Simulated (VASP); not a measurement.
Be2C:

```
C Be
1.0
     0.00000    2.16049    2.16049
     2.16049    0.00000    2.16049
     2.16049    2.16049    0.00000
C Be
1 2
Cartesian
  0.0000 0.0000 0.0000
  1.0802 1.0802 1.0802
  3.2407 3.2407 3.2407
```

Base run:

```yaml
Program: VASP 6.6.1
Functional: PBE
Potentials_or_basis: VASP PAW PBE potentials, release 64 (C, Be)
Cutoff: 600 eV
k_mesh: 6 × 6 × 6
Occupations: gaussian, width 0.01 eV
Spin: no spin polarisation
```

Its results: band gap on the k mesh 1.16 eV (least direct gap 4.14 eV); pressure 1.3 GPa.

After a change of settings the same cell gave: band gap on the k mesh 1.52 eV (least direct gap 4.63 eV); pressure 0.8 GPa. Which change was it?
A. functional from PBE to PBEsol
B. functional from PBE to LDA; potentials or basis from VASP PAW PBE potentials, release 64 (C, Be) to VASP PAW LDA potentials, release 64 (C, Be)
C. k mesh from 6 × 6 × 6 to 4 × 4 × 4
D. functional from PBE to r2SCAN; cutoff from 600 eV to 660 eV

D.

Caveats: the PAW data sets were made with another functional, which shifts forces and pressure a little (at least some runs).

Wall times with 3 atoms in the input: LDA single point, 3.6 s; PBE single point (3 runs), 3 to 9.6 s each; PBEsol single point, 4.6 s; r2SCAN single point (2 runs), 19 to 28 s each. They ran on one MPI rank of AMD EPYC 7R43 (Zen 3). Launch command: `mpirun -np 1 vasp_std > vasp.out`. This isn't a like-for-like benchmark. The hosts were shared with other jobs.
